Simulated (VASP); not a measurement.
# Sc (R-3) in VASP: a series of runs, part 2 of 3

VASP 6.6.1.

## 3. Single point, PBE

This run uses another cell than the first one, of 26.64 Å³/atom.

INCAR

```
ALGO = Fast ; EDIFF = 1E-6
ENCUT = 520 ; GGA = PE
ISIF = 2 ; ISMEAR = 0
LASPH = True ; LCHARG = True
LELF = True ; LREAL = False
LVHAR = True ; LWAVE = False
NBANDS = 42 ; NELM = 60
PREC = Accurate ; SIGMA = 0.1
```

KPOINTS

```
k-points
0
Gamma
  6 6 6
```

POSCAR

```
Sc
1.0
    6.4362804263      3.7159882367      1.1137823903
   -6.4362804263      3.7159882367      1.1137823903
    0.0000000000     -7.4319764735      1.1137823902
Sc
6
Direct
    0.4961884910      0.2287849157      0.0746030780
    0.0746030780      0.4961884910      0.2287849157
    0.2287849157      0.0746030780      0.4961884910
    0.5038115090      0.7712150843      0.9253969220
    0.9253969220      0.5038115090      0.7712150843
    0.7712150843      0.9253969220      0.5038115090
```

Potentials or basis: VASP PAW PBE potentials, release 64 (Sc_sv).

Launch:

```console
$ cat potpaw_PBE.64/Sc_sv/POTCAR > POTCAR
$ mpirun -np 1 vasp_std > vasp.out
```

OUTCAR:

```text
EDIFF = 1E-6
   ENCUT = 520
   GGA = PE
   ISIF = 2
   ISMEAR = 0
   LASPH = True
   LREAL = False
   NELM = 60
   PREC = Accurate

 ion  position               nearest neighbor table
   1  0.496  0.229  0.075-   2 3.04   3 3.04   4 3.12   6 3.16   5 3.16   5 3.27   6 3.27
   2  0.075  0.496  0.229-   1 3.04   3 3.04   5 3.12   6 3.16   4 3.16   4 3.27   6 3.27
   3  0.229  0.075  0.496-   2 3.04   1 3.04   6 3.12   5 3.16   4 3.16   4 3.27   5 3.27
   4  0.504  0.771  0.925-   5 3.04   6 3.04   1 3.12   3 3.16   2 3.16   2 3.27   3 3.27
   5  0.925  0.504  0.771-   4 3.04   6 3.04   2 3.12   3 3.16   1 3.16   1 3.27   3 3.27
   6  0.771  0.925  0.504-   5 3.04   4 3.04   3 3.12   2 3.16   1 3.16   1 3.27   2 3.27

  LATTYP: Found a trigonal (rhomboedric) cell.
 ALAT       =     7.5149707594
 COS(alpha) =    -0.4670513699

  Lattice vectors:

 A1 = (   6.4362804263,   3.7159882367,   1.1137823903)
 A2 = (  -6.4362804263,   3.7159882367,   1.1137823903)
 A3 = (   0.0000000000,  -7.4319764735,   1.1137823902)

Analysis of symmetry for initial positions (statically):
=====================================================================
 Subroutine PRICEL returns:
 Original cell was already a primitive cell.

 Routine SETGRP: Setting up the symmetry group for a
 trigonal (rhombohedral) supercell.

 Subroutine GETGRP returns: Found  6 space group operations
 (whereof  6 operations were pure point group operations)
 out of a pool of 12 trial point group operations.

The static configuration has the point symmetry S_6 .

Analysis of symmetry for dynamics (positions and initial velocities):
=====================================================================
 Subroutine PRICEL returns:
 Original cell was already a primitive cell.

 Routine SETGRP: Setting up the symmetry group for a
 trigonal (rhombohedral) supercell.
[... 133 lines left out ...]
     AMIX_MAG =   1.60;   BMIX_MAG =  1.00
  volume/ion in A,a.u.               =      26.64       179.77
  Fermi-wavevector in a.u.,A,eV,Ry     =   1.219090  2.303746 20.220720  1.486181
  Thomas-Fermi vector in A             =   2.354354
   LORBIT       =      0    0 simple, 1 ext, 2 COOP (PROOUT), +10 PAW based schemes
   GGA     = PE    functional components
   LHFCALC =     F    Hartree Fock is set to
   AEXX    =    0.0000 exact exchange contribution
   IVDW    =     0    specifies the selected vdW correction
   LEPSILON=     F    determine dielectric tensor
   LRPA    =     F    only Hartree local field effects (RPA)
 non-spin polarized calculation
 RMM-DIIS sequential band-by-band and
 Gauss-broadening in eV      SIGMA  =   0.10
  energy-cutoff  :      520.00
  volume of cell :      159.83
 maximum number of plane-waves:      4320
   NGX = 27   NGY = 27   NGZ = 27

 number of electron      65.9999997 magnetization

 Free energy of the ion-electron system (eV)
  ---------------------------------------------------
  ext. energy  EPLUGINS =         0.00000000
  ---------------------------------------------------
  free energy    TOTEN  =       -35.65762955 eV

  energy without entropy =      -35.58644780  energy(sigma->0) =      -35.62203868

 E-fermi :   3.2701     XC(G=0):  -9.4753

 val. band max:        3.2662603433   @ k =   0.3333  -0.1667  -0.3333
 cond. band min:       3.2749042602   @ k =   0.5000   0.5000   0.3333
 fundamental gap:      0.0086439169
 Fermi energy:         3.2701211325

 k-point     1 :       0.0000    0.0000    0.0000
  band No.  band energies     occupation
      1     -46.3020      2.00000
      2     -46.2359      2.00000
      3     -46.2339      2.00000
      4     -46.2339      2.00000
      5     -46.2271      2.00000
      6     -46.2271      2.00000
[... 1069 lines left out ...]
     41       4.6586      0.00000
     42       4.9126      0.00000

 [... further k-points ...]

------------------------ aborting loop because EDIFF is reached ----------------------------------------

  FORCE on cell =-STRESS in cart. coord.  units (eV):
  Direction    XX          YY          ZZ          XY          YZ          ZX
  --------------------------------------------------------------------------------------
  -------------------------------------------------------------------------------------
  Total        0.2664103      0.2664103      0.0437989      0.0000000      0.0000000      0.0000000
  in kB        2.6705496      2.6705496      0.4390487      0.0000003      0.0000000      0.0000000
  external PRESSURE =       1.9267159 kB  Pullay stress =       0.0000000 kB

 VOLUME and BASIS-vectors are now :
 -----------------------------------------------------------------------------
  energy-cutoff  :      520.00
  volume of cell :      159.83
      direct lattice vectors                 reciprocal lattice vectors
     6.436280426  3.715988237  1.113782390     0.077684620  0.044851236  0.299280484
    -6.436280426  3.715988237  1.113782390    -0.077684620  0.044851236  0.299280484
     0.000000000 -7.431976473  1.113782390     0.000000000 -0.089702473  0.299280484

 POSITION                                       TOTAL-FORCE (eV/Angst)
 -----------------------------------------------------------------------------------
      1.72108      2.13954      0.89055         0.014580     -0.002927     -0.025266
     -2.71344      0.42073      0.89055        -0.004755      0.014090     -0.025266
      0.99236     -2.56027      0.89055        -0.009825     -0.011163     -0.025266
     -1.72108     -2.13954      2.45079        -0.014580      0.002927      0.025266
      2.71344     -0.42073      2.45079         0.004755     -0.014090      0.025266
     -0.99236      2.56027      2.45079         0.009825      0.011163      0.025266
 -----------------------------------------------------------------------------------
    total drift:                                0.000000     -0.000000      0.000000

  FREE ENERGIE OF THE ION-ELECTRON SYSTEM (eV)
  ---------------------------------------------------
  free  energy   TOTEN  =       -35.6576295505 eV

  energy  without entropy=      -35.5864477996  energy(sigma->0) =      -35.62203868
```

OSZICAR:

```text
N       E                     dE             d eps       ncg     rms          rms(c)
DAV:   1     0.149625343950E+04    0.14963E+04   -0.29182E+04  3384   0.164E+03
DAV:   2     0.827212213426E+02   -0.14135E+04   -0.13948E+04  4840   0.779E+02
DAV:   3    -0.335791867062E+02   -0.11630E+03   -0.11168E+03  5566   0.317E+02
[... 15 lines left out ...]
RMM:  19    -0.356576200790E+02   -0.76414E-05   -0.70779E-05  3643   0.141E-02    0.318E-03
RMM:  20    -0.356576247530E+02   -0.46740E-05   -0.48167E-05  3309   0.102E-02    0.366E-03
RMM:  21    -0.356576269103E+02   -0.21573E-05   -0.23719E-05  3152   0.109E-02    0.420E-03
RMM:  22    -0.356576286607E+02   -0.17504E-05   -0.16999E-05  3041   0.660E-03    0.473E-03
RMM:  23    -0.356576295505E+02   -0.88983E-06   -0.84623E-06  2991   0.635E-03
   1 F= -.35657630E+02 E0= -.35622039E+02  d E =-.711818E-01
```

Wall time 8.2 min (1 thread of Intel Xeon 6975P-C (Granite Rapids), shared host); peak memory 0.51 GiB.

What came out:

| Item | Value |
| --- | --- |
| Free energy | -35.6576 eV |
| Pressure | 0.2 GPa |
| Largest force | 0.029 eV/Å |
| Band gap on the k mesh | zero (bands 33 and 34 overlap by 0.56 eV) |

Forces in eV/Å, atoms in the order of the input:
```
Sc   0.015 -0.003 -0.025
Sc  -0.005  0.014 -0.025
Sc  -0.010 -0.011 -0.025
Sc  -0.015  0.003  0.025
Sc   0.005 -0.014  0.025
Sc   0.010  0.011  0.025
```

## 4. Single point, PBE

INCAR

```
SYSTEM = Sc
PREC     = Accurate       ! precision mode
ENCUT    = 520            ! plane-wave cutoff, eV
EDIFF    = 1E-6           ! SCF threshold, eV
ISMEAR   = 0              ! smearing method
SIGMA    = 0.1            ! smearing width, eV
LREAL    = .FALSE.        ! projectors in reciprocal space
LASPH    = .TRUE.         ! aspherical terms in the spheres
NELM     = 80             ! most SCF steps
ALGO     = Fast           ! electronic algorithm
ISIF     = 2              ! what is computed and relaxed
LWAVE    = .FALSE.        ! write WAVECAR
LCHARG   = .FALSE.        ! write CHGCAR
GGA      = PE             ! functional
NBANDS   = 42             ! bands
```

KPOINTS

```
regular mesh
0
G
  6 6 6
  0 0 0
```

POSCAR

```
Sc
1.0
    5.5694696966      3.2155348285      1.4571151958
   -5.5694696966      3.2155348285      1.4571151958
    0.0000000000     -6.4310696571      1.4571151958
Sc
6
Direct
    0.5845000000      0.3510000000      0.2465000000
    0.2465000000      0.5845000000      0.3510000000
    0.3510000000      0.2465000000      0.5845000000
    0.4155000000      0.6490000000      0.7535000000
    0.7535000000      0.4155000000      0.6490000000
    0.6490000000      0.7535000000      0.4155000000
```

Potentials or basis: VASP PAW PBE potentials, release 64 (Sc_sv).

Launch:

```console
$ cat potpaw_PBE.64/Sc_sv/POTCAR > POTCAR
$ mpirun -np 1 vasp_std > vasp.out
```

OUTCAR:

```text
SYSTEM = Sc
   PREC = Accurate
   ENCUT = 520
   EDIFF = 1E-6
   ISMEAR = 0
   LREAL = .FALSE.
   LASPH = .TRUE.
   NELM = 80
   ISIF = 2
   GGA = PE

 ion  position               nearest neighbor table
   1  0.584  0.351  0.246-   6 2.14   5 2.14   3 3.34   2 3.34
   2  0.246  0.584  0.351-   6 2.14   4 2.14   3 3.34   1 3.34
   3  0.351  0.246  0.584-   5 2.14   4 2.14   1 3.34   2 3.34
   4  0.416  0.649  0.754-   3 2.14   2 2.14   6 3.34   5 3.34
   5  0.754  0.416  0.649-   3 2.14   1 2.14   6 3.34   4 3.34
   6  0.649  0.754  0.416-   2 2.14   1 2.14   4 3.34   5 3.34

  LATTYP: Found a trigonal (rhomboedric) cell.
 ALAT       =     6.5940762529
 COS(alpha) =    -0.4267561603

  Lattice vectors:

 A1 = (   5.5694696966,   3.2155348285,   1.4571151958)
 A2 = (  -5.5694696966,   3.2155348285,   1.4571151958)
 A3 = (   0.0000000000,  -6.4310696571,   1.4571151958)

Analysis of symmetry for initial positions (statically):
=====================================================================
 Subroutine PRICEL returns:
 Original cell was already a primitive cell.

[... 183 lines left out ...]
 fundamental gap:      0.0238281247
 Fermi energy:         2.6830744161

 k-point     1 :       0.0000    0.0000    0.0000
  band No.  band energies     occupation
      1     -46.8339      2.00000
      2     -46.4739      2.00000
      3     -46.4739      2.00000
      4     -45.7630      2.00000
      5     -45.7630      2.00000
      6     -45.3963      2.00000
[... 1069 lines left out ...]
     41       4.8478      0.00000
     42       5.0411      0.00000

 [... further k-points ...]

------------------------ aborting loop because EDIFF is reached ----------------------------------------

  FORCE on cell =-STRESS in cart. coord.  units (eV):
  Direction    XX          YY          ZZ          XY          YZ          ZX
  --------------------------------------------------------------------------------------
  -------------------------------------------------------------------------------------
  Total        8.0365280      8.0365280     -3.2130281     -0.0000002      0.0000000      0.0000000
  in kB       82.2369209     82.2369209    -32.8785692     -0.0000024      0.0000000      0.0000000
  external PRESSURE =      43.8650908 kB  Pullay stress =       0.0000000 kB

 VOLUME and BASIS-vectors are now :
 -----------------------------------------------------------------------------
  energy-cutoff  :      520.00
  volume of cell :      156.57
      direct lattice vectors                 reciprocal lattice vectors
     5.569469697  3.215534829  1.457115196     0.089775154  0.051831709  0.228762513
    -5.569469697  3.215534829  1.457115196    -0.089775154  0.051831709  0.228762513
     0.000000000 -6.431069657  1.457115196     0.000000000 -0.103663419  0.228762513

 POSITION                                       TOTAL-FORCE (eV/Angst)
 -----------------------------------------------------------------------------------
      1.30047      1.42287      1.72231         1.925120      2.269851     -3.032109
     -1.88248      0.41480      1.72231        -2.928308      0.532277     -3.032109
      0.58201     -1.83768      1.72231         1.003188     -2.802128     -3.032109
     -1.30047     -1.42287      2.64904        -1.925120     -2.269851      3.032109
      1.88248     -0.41480      2.64904         2.928308     -0.532277      3.032109
     -0.58201      1.83768      2.64904        -1.003188      2.802128      3.032109
 -----------------------------------------------------------------------------------
    total drift:                               -0.000000     -0.000000      0.000000

  FREE ENERGIE OF THE ION-ELECTRON SYSTEM (eV)
  ---------------------------------------------------
  free  energy   TOTEN  =       -26.5851788396 eV

  energy  without entropy=      -26.5597497847  energy(sigma->0) =      -26.57246431
```

OSZICAR:

```text
N       E                     dE             d eps       ncg     rms          rms(c)
DAV:   1     0.155346997542E+04    0.15535E+04   -0.29459E+04  3368   0.166E+03
DAV:   2     0.966360687857E+02   -0.14568E+04   -0.14349E+04  4744   0.784E+02
DAV:   3    -0.207863844259E+02   -0.11742E+03   -0.11222E+03  5500   0.326E+02
[... 12 lines left out ...]
RMM:  16    -0.265851651685E+02   -0.10748E-04   -0.11332E-04  3746   0.229E-02    0.130E-03
RMM:  17    -0.265851728773E+02   -0.77088E-05   -0.79979E-05  3646   0.167E-02    0.734E-04
RMM:  18    -0.265851759213E+02   -0.30439E-05   -0.31438E-05  3345   0.122E-02    0.557E-04
RMM:  19    -0.265851780064E+02   -0.20851E-05   -0.21854E-05  3201   0.933E-03    0.521E-04
RMM:  20    -0.265851788396E+02   -0.83319E-06   -0.93280E-06  3024   0.792E-03
   1 F= -.26585179E+02 E0= -.26572464E+02  d E =-.254291E-01
```

It took 4.2 min on 1 thread of Intel Xeon 6975P-C (Granite Rapids), shared host; peak memory 0.43 GiB.

Results:

```yaml
Free_energy: -26.5852 eV
Pressure: 4.4 GPa
Largest_force: 4.249 eV/Å
Band_gap_on_the_k_mesh: zero (bands 33 and 34 overlap by 0.23 eV)
```

Forces on the atoms (eV/Å):
```
Sc   1.925  2.270 -3.032
Sc  -2.928  0.532 -3.032
Sc   1.003 -2.802 -3.032
Sc  -1.925 -2.270  3.032
Sc   2.928 -0.532  3.032
Sc  -1.003  2.802  3.032
```

Stress tensor (GPa, compression positive):
```
 8.22  0.00  0.00
 0.00  8.22  0.00
 0.00  0.00 -3.29
```

Levels at points of the mesh, in eV from the Fermi level:
| k point | band 31 | band 32 | band 33 | band 34 | band 35 | band 36 |
| --- | --- | --- | --- | --- | --- | --- |
| (0.00, 0.00, 0.00) | -0.81 | -0.18 | 0.12 | 0.12 | 0.60 | 0.60 |
| (0.50, 0.00, 0.00) | -0.54 | -0.53 | -0.03 | 0.02 | 0.64 | 0.92 |
| (0.50, 0.50, 0.00) | -0.59 | -0.21 | -0.13 | -0.01 | 0.52 | 0.63 |
| (0.50, 0.50, 0.50) | -0.41 | -0.41 | -0.24 | 0.26 | 0.26 | 0.91 |

Caveat: the stress differs along the axes, from -3 to 8 GPa; forces of over 1 eV/Å act on the atoms, so gaps and moduli don't describe the material at rest.

(Continued in part 3 of 3.)

The gap in the log of VASP goes by the Fermi energy; the results here count the filled bands.